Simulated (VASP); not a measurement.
# Ta3TiN4 (P-6m2) in VASP: relaxation of cell and atoms with PBE

Aim: the relaxation of cell and atoms of Ta3TiN4 with PBE.

Everything below comes from runs of VASP 6.6.1. Logs are shortened: lines on timing, memory, paths and dates and some standing lists are left out, and cuts for length are marked.

## (1) The cell of the first run

The structure is hexagonal, space group P-6m2 (No. 187). The conventional cell has a = 2.943 Å, b = 2.943 Å, c = 11.383 Å, α = 90.00°, β = 90.00°, γ = 120.00°. Within 3.0 Å of Ti (site symmetry -6m2) lie 6 N at 2.20 Å and 2 Ta at 2.79 Å and 6 Ti at 2.94 Å. Ta (site symmetry -6m2) has 6 N at 2.23 Å and 8 Ta at 2.90 to 2.94 Å within 3.0 Å. Ta (site symmetry 3m) has 6 N at 2.20 to 2.24 Å and 1 Ti at 2.79 Å and 7 Ta at 2.90 to 2.94 Å within 3.0 Å. N (site symmetry 3m) has 6 Ta at 2.23 to 2.24 Å and 8 N at 2.86 to 2.94 Å within 3.0 Å. N (site symmetry 3m) has 3 Ti at 2.20 Å and 3 Ta at 2.20 Å and 8 N at 2.78 to 2.94 Å within 3.0 Å.

## (2) Relaxation of cell and atoms, PBE, collinear spin

Input file INCAR:

```
ALGO = Normal
EDIFF = 1E-7
EDIFFG = -0.01
ENCUT = 600
GGA = PE
GGA_COMPAT = F
IBRION = 2
ISIF = 3
ISMEAR = 0
ISPIN = 2
KPAR = 4
LASPH = T
LCHARG = F
LMAXMIX = 4
LORBIT = 11
LREAL = F
LWAVE = F
MAGMOM = 0.3 0 0 0 0 0 0 0
NELM = 200
NELMIN = 4
NSW = 100
PREC = Accurate
SIGMA = 0.1
```

Input file KPOINTS:

```
k-points
0
Gamma
  12 12 4
```

Input file POSCAR:

```
Ta3TiN4
1.0
    2.9427009000      0.0000000000      0.0000000000
   -1.4713504000      2.5484537000      0.0000000000
    0.0000000000      0.0000000000     11.3825828000
Ti Ta N
1 3 4
Direct
    0.0000000000      0.0000000000      0.5000000000
    0.0000000000      0.0000000000      0.0000000000
    0.0000000000      0.0000000000      0.2549560000
    0.0000000000      0.0000000000      0.7450440000
    0.6666667000      0.3333333000      0.8732760000
    0.6666667000      0.3333333000      0.1267240000
    0.6666667000      0.3333333000      0.3778760000
    0.6666667000      0.3333333000      0.6221240000
```

Potentials or basis: VASP PAW PBE potentials, release 64 (Ti_sv, Ta_pv, N).

Launch:

```
$ cat potpaw_PBE.64/Ti_sv/POTCAR potpaw_PBE.64/Ta_pv/POTCAR potpaw_PBE.64/N/POTCAR > POTCAR
$ mpirun -np 4 vasp_std > vasp.out
```

OUTCAR:

```text
EDIFF = 1E-7
   EDIFFG = -0.01
   ENCUT = 600
   GGA = PE
   IBRION = 2
   ISIF = 3
   ISMEAR = 0
   ISPIN = 2
   LASPH = T
   LORBIT = 11
   LREAL = F
   NELM = 200
   NELMIN = 4
   NSW = 100
   PREC = Accurate

 ion  position               nearest neighbor table
   1  0.000  0.000  0.500-   7 2.20   8 2.20   7 2.20   8 2.20   7 2.20   8 2.20   3 2.79   4 2.79

   2  0.000  0.000  0.000-   5 2.23   6 2.23   5 2.23   6 2.23   5 2.23   6 2.23   3 2.90   4 2.90

   3  0.000  0.000  0.255-   7 2.20   7 2.20   7 2.20   6 2.24   6 2.24   6 2.24   1 2.79   2 2.90

   4  0.000  0.000  0.745-   8 2.20   8 2.20   8 2.20   5 2.24   5 2.24   5 2.24   1 2.79   2 2.90

   5  0.667  0.333  0.873-   2 2.23   2 2.23   2 2.23   4 2.24   4 2.24   4 2.24
   6  0.667  0.333  0.127-   2 2.23   2 2.23   2 2.23   3 2.24   3 2.24   3 2.24
   7  0.667  0.333  0.378-   1 2.20   1 2.20   1 2.20   3 2.20   3 2.20   3 2.20
   8  0.667  0.333  0.622-   1 2.20   1 2.20   1 2.20   4 2.20   4 2.20   4 2.20

  LATTYP: Found a hexagonal cell.
 ALAT       =     2.9427009000
 C/A-ratio  =     3.8680733064

  Lattice vectors:

 A1 = (   2.9427009000,   0.0000000000,   0.0000000000)
 A2 = (  -1.4713504000,   2.5484537000,   0.0000000000)
 A3 = (   0.0000000000,   0.0000000000,  11.3825828000)

Analysis of symmetry for initial positions (statically):
=====================================================================
 Subroutine PRICEL returns:
 Original cell was already a primitive cell.

 Routine SETGRP: Setting up the symmetry group for a
 hexagonal supercell.

 Subroutine GETGRP returns: Found 12 space group operations
 (whereof 12 operations were pure point group operations)
 out of a pool of 24 trial point group operations.

The static configuration has the point symmetry D_3h.

Analysis of symmetry for dynamics (positions and initial velocities):
=====================================================================
 Subroutine PRICEL returns:
 Original cell was already a primitive cell.

 Routine SETGRP: Setting up the symmetry group for a
 hexagonal supercell.

 Subroutine GETGRP returns: Found 12 space group operations
 (whereof 12 operations were pure point group operations)
 out of a pool of 24 trial point group operations.

The dynamic configuration has the point symmetry D_3h.

Analysis of structural, dynamic, and magnetic symmetry:
=====================================================================
 Subroutine PRICEL returns:
 Original cell was already a primitive cell.

 Routine SETGRP: Setting up the symmetry group for a
 hexagonal supercell.

 Subroutine GETGRP returns: Found 12 space group operations
 (whereof 12 operations were pure point group operations)
 out of a pool of 24 trial point group operations.

The overall configuration has the point symmetry D_3h.

 Subroutine INISYM returns: Found 12 space group operations
 (whereof 12 operations are pure point group operations),
 and found     1 'primitive' translations

----------------------------------------------------------------------------------------

                                     Primitive cell

  volume of cell :      85.3618

  direct lattice vectors                    reciprocal lattice vectors
     2.942700900  0.000000000  0.000000000     0.339823867  0.196197397  0.000000000
    -1.471350400  2.548453700  0.000000000     0.000000000  0.392394808  0.000000000
     0.000000000  0.000000000 11.382582800     0.000000000  0.000000000  0.087853523

  length of vectors
     2.942700900  2.942700845 11.382582800     0.392394800  0.392394808  0.087853523

  position of ions in fractional coordinates (direct lattice)
     0.000000000  0.000000000  0.500000000
     0.000000000  0.000000000  0.000000000
     0.000000000  0.000000000  0.254956000
     0.000000000  0.000000000  0.745044000
     0.666666700  0.333333300  0.873276000
     0.666666700  0.333333300  0.126724000
     0.666666700  0.333333300  0.377876000
     0.666666700  0.333333300  0.622124000

  ion indices of the primitive-cell ions
   primitive index   ion index
                 1           1
                 2           2
                 3           3
                 4           4
                 5           5
[... 27 lines left out ...]

 Found     57 irreducible k-points:

 Following reciprocal coordinates:
            Coordinates               Weight
  0.000000  0.000000  0.000000      1.000000
  0.083333  0.000000  0.000000      6.000000
  0.166667  0.000000  0.000000      6.000000
  0.250000 -0.000000  0.000000      6.000000
  0.333333  0.000000  0.000000      6.000000
  0.416667  0.000000  0.000000      6.000000
[... 16 lines left out ...]
  0.250000 -0.000000  0.250000     12.000000
  0.333333  0.000000  0.250000     12.000000
 [... further k-points ...]
   k-points           NKPTS =     57   k-points in BZ     NKDIM =     57   number of bands    NBANDS=     39
   number of dos      NEDOS =    301   number of ions     NIONS =      8
   total plane-waves  NPLWV =  55296
   dimension x,y,z NGX =    24 NGY =   24 NGZ =   96
   dimension x,y,z NGXF=    48 NGYF=   48 NGZF=  192
   ions per type =               1   3   4
   NGX,Y,Z   is equivalent  to a cutoff of  13.56, 13.56, 14.02 a.u.
   NGXF,Y,Z  is equivalent  to a cutoff of  27.12, 27.12, 28.04 a.u.
 SYSTEM =  unknown system
   PREC   = accura    normal or accurate (medium, high low for compatibility)
   ISTART =      0    job   : 0-new  1-cont  2-samecut
   ICHARG =      2    charge: 1-file 2-atom 10-const
   ISPIN  =      2    spin polarized calculation?
   LNONCOLLINEAR =      F non collinear calculations
   LSORBIT =      F    spin-orbit coupling
   LASPH  =      T    aspherical Exc in radial PAW
   ENCUT  =  600.0 eV  44.10 Ry    6.64 a.u.   5.88  5.88 22.73*2*pi/ulx,y,z
   NELM   =    200;   NELMIN=  4; NELMDL= -5     # of ELM steps
   EDIFF  = 0.1E-06   stopping-criterion for ELM
   LREAL  =      F    real-space projection
   EDIFFG = -.1E-01   stopping-criterion for IOM
   NSW    =    100    number of steps for IOM
   IBRION =      2    ionic relax: 0-MD 1-quasi-New 2-CG
   NFREE  =      1    steps in history (QN), initial steepest desc. (CG)
   ISIF   =      3    stress and relaxation
   ISYM   =      2    0-nonsym 1-usesym 2-fastsym
   POTIM  = 0.5000    time-step for ionic-motion
   TEBEG  =    0.0;   TEEND  =   0.0 temperature during run
   PSTRESS=    0.0 pullay stress
   NELECT =      65.0000    total number of electrons
   NUPDOWN=      -1.0000    fix difference up-down
   EMIN   =  10.00;   EMAX   =-10.00  energy-range for DOS
   EFERMI =   0.00;   METHOD = LEGACY
   ISMEAR =     0;   SIGMA  =   0.10  broadening in eV -4-tet -1-fermi 0-gaus
   EFERMI_NEDOS =   21; number of points for ismear=-14 and -15
   IALGO  =     38    algorithm
   IMIX   =      4    mixing-type and parameters
     AMIX     =   0.40;   BMIX     =  1.00
     AMIX_MAG =   1.60;   BMIX_MAG =  1.00
  volume/ion in A,a.u.               =      10.67        72.01
  Fermi-wavevector in a.u.,A,eV,Ry     =   1.494943  2.825033 30.407055  2.234855
  Thomas-Fermi vector in A             =   2.607151
   LORBIT       =     11    0 simple, 1 ext, 2 COOP (PROOUT), +10 PAW based schemes
   GGA     = PE    functional components
   LHFCALC =     F    Hartree Fock is set to
   AEXX    =    0.0000 exact exchange contribution
   IVDW    =     0    specifies the selected vdW correction
   LEPSILON=     F    determine dielectric tensor
   LRPA    =     F    only Hartree local field effects (RPA)
 conjugate gradient relaxation of ions
 spin polarized calculation
 Gauss-broadening in eV      SIGMA  =   0.10
  energy-cutoff  :      600.00
  volume of cell :       85.36
 maximum number of plane-waves:      2868
 NGX is ok and might be reduce to    24

--------------------------------------- Ionic step        1  -------------------------------------------

 number of electron      65.0000005 magnetization       0.0001188

 number of electron      65.0000005 magnetization      -0.0002606

 Free energy of the ion-electron system (eV)
  ---------------------------------------------------
  ext. energy  EPLUGINS =         0.00000000
  ---------------------------------------------------
  free energy    TOTEN  =       -86.38325084 eV

  energy without entropy =      -86.36908513  energy(sigma->0) =      -86.37616798

------------------------ aborting loop because EDIFF is reached ----------------------------------------

  FORCE on cell =-STRESS in cart. coord.  units (eV):
  Direction    XX          YY          ZZ          XY          YZ          ZX
  --------------------------------------------------------------------------------------
  -------------------------------------------------------------------------------------
  Total        0.2546237      0.2546237      0.3231083      0.0000000      0.0000000      0.0000000
  in kB        4.7790953      4.7790952      6.0644997      0.0000001      0.0000000      0.0000000
  external PRESSURE =       5.2075634 kB  Pullay stress =       0.0000000 kB
[... 71 lines left out ...]
--------------------------------------- Ionic step        3  -------------------------------------------

 number of electron      65.0000005 magnetization      -0.0000308

 Free energy of the ion-electron system (eV)
  ---------------------------------------------------
  ext. energy  EPLUGINS =         0.00000000
  ---------------------------------------------------
  free energy    TOTEN  =       -86.38347602 eV

  energy without entropy =      -86.36925157  energy(sigma->0) =      -86.37636379

 E-fermi :   8.1871     XC(G=0): -13.1425

 val. band max:        8.1835693869   @ k =   0.3333   0.3333   0.5000
 cond. band min:       8.2030542565   @ k =   0.4167   0.0000   0.5000
 fundamental gap:      0.0194848696
 Fermi energy:         8.1870923323

 spin component 1

 k-point     1 :       0.0000    0.0000    0.0000
  band No.  band energies     occupation
      1     -48.8036      1.00000
      2     -26.9695      1.00000
      3     -26.5901      1.00000
      4     -26.3710      1.00000
      5     -25.9880      1.00000
      6     -25.9880      1.00000
[... 997 lines left out ...]
     38      11.3720      0.00000
     39      11.6403      0.00000

 [... further k-points ...]

 spin component 2

 k-point     1 :       0.0000    0.0000    0.0000
  band No.  band energies     occupation
      1     -48.8036      1.00000
      2     -26.9695      1.00000
      3     -26.5901      1.00000
      4     -26.3710      1.00000
      5     -25.9880      1.00000
      6     -25.9880      1.00000
[... 1034 lines left out ...]
  FREE ENERGIE OF THE ION-ELECTRON SYSTEM (eV)
  ---------------------------------------------------
  free  energy   TOTEN  =       -86.3834760159 eV

  energy  without entropy=      -86.3692515706  energy(sigma->0) =      -86.37636379

 reached required accuracy - stopping structural energy minimisation

 total charge

# of ion       s       p       d       tot
------------------------------------------
    1        2.180   6.186   1.977  10.343
    2        0.303   6.260   2.411   8.975
    3        0.307   6.260   2.421   8.988
    4        0.307   6.260   2.421   8.988
    5        1.226   2.492   0.000   3.718
    6        1.226   2.492   0.000   3.718
    7        1.234   2.477   0.000   3.711
    8        1.234   2.477   0.000   3.711
--------------------------------------------------
tot          8.018  34.902   9.230  52.151

 magnetization (x)

# of ion       s       p       d       tot
------------------------------------------
    1       -0.000  -0.000  -0.000  -0.000
    2        0.000   0.000   0.000   0.000
    3       -0.000  -0.000  -0.000  -0.000
    4       -0.000  -0.000  -0.000  -0.000
    5       -0.000   0.000   0.000   0.000
    6       -0.000   0.000   0.000   0.000
    7        0.000   0.000   0.000   0.000
    8        0.000   0.000   0.000   0.000
--------------------------------------------------
tot         -0.000  -0.000  -0.000  -0.000
```

Run time: 13 min. Hardware: 4 MPI ranks of Oxide Virtual Turin-like, shared host; peak memory 0.5 GiB.

Results:

```yaml
Free_energy: -86.3835 eV
Relaxed_volume: 10.69 Å³/atom
Relaxed_cell: a = 2.944 Å, b = 2.944 Å, c = 11.390 Å, α = 90.00°, β = 90.00°, γ = 120.00°
Space_group_after_relaxing_to_0.1_Å: P-6m2 (No. 187)
Energy_gained_by_relaxing: 0.0 meV/atom
Ionic_steps: 3
Pressure_after_relaxing: 0.0 GPa
Largest_force_after_relaxing: 0.006 eV/Å
Net_moment: 0.00 μB per cell
Valence_electrons_inside_the_program's_atomic_spheres: Ti 10.34; Ta 8.97, 8.99 (each value once); N 3.72, 3.71 (each value once)
```

Forces in eV/Å, atoms in the order of the input:
```
Ti   0.000  0.000  0.000
Ta   0.000  0.000  0.000
Ta   0.000  0.000  0.001
Ta   0.000  0.000 -0.001
N    0.000  0.000  0.001
N    0.000  0.000 -0.001
N    0.000  0.000  0.006
N    0.000  0.000 -0.006
```

The path:
| step | energy change (eV) | largest force (eV/Å) | pressure (GPa) | volume (Å³) |
| --- | --- | --- | --- | --- |
| 1 | 0.0000 | 0.0189 | 0.52 | 85.36 |
| 2 | 0.0008 | 0.0206 | -1.09 | 85.79 |
| 3 | -0.0002 | 0.0063 | 0.01 | 85.50 |

Final structure:
```cif
data_structure
_symmetry_space_group_name_H-M 'P 1'
_symmetry_Int_Tables_number 1
_cell_length_a 2.9441
_cell_length_b 2.9441
_cell_length_c 11.3896
_cell_angle_alpha 90.000
_cell_angle_beta 90.000
_cell_angle_gamma 120.000
_cell_volume 85.50
loop_
_atom_site_label
_atom_site_type_symbol
_atom_site_fract_x
_atom_site_fract_y
_atom_site_fract_z
_atom_site_occupancy
Ti1 Ti 0.00000 0.00000 0.50000 1
Ta1 Ta 0.00000 0.00000 0.00000 1
Ta2 Ta 0.00000 0.00000 0.25495 1
Ta3 Ta 0.00000 0.00000 0.74505 1
N1 N 0.66667 0.33333 0.87328 1
N2 N 0.66667 0.33333 0.12672 1
N3 N 0.66667 0.33333 0.37790 1
N4 N 0.66667 0.33333 0.62210 1
```

Caveat: spin-orbit coupling is left out, which moves the levels of the heavy elements.
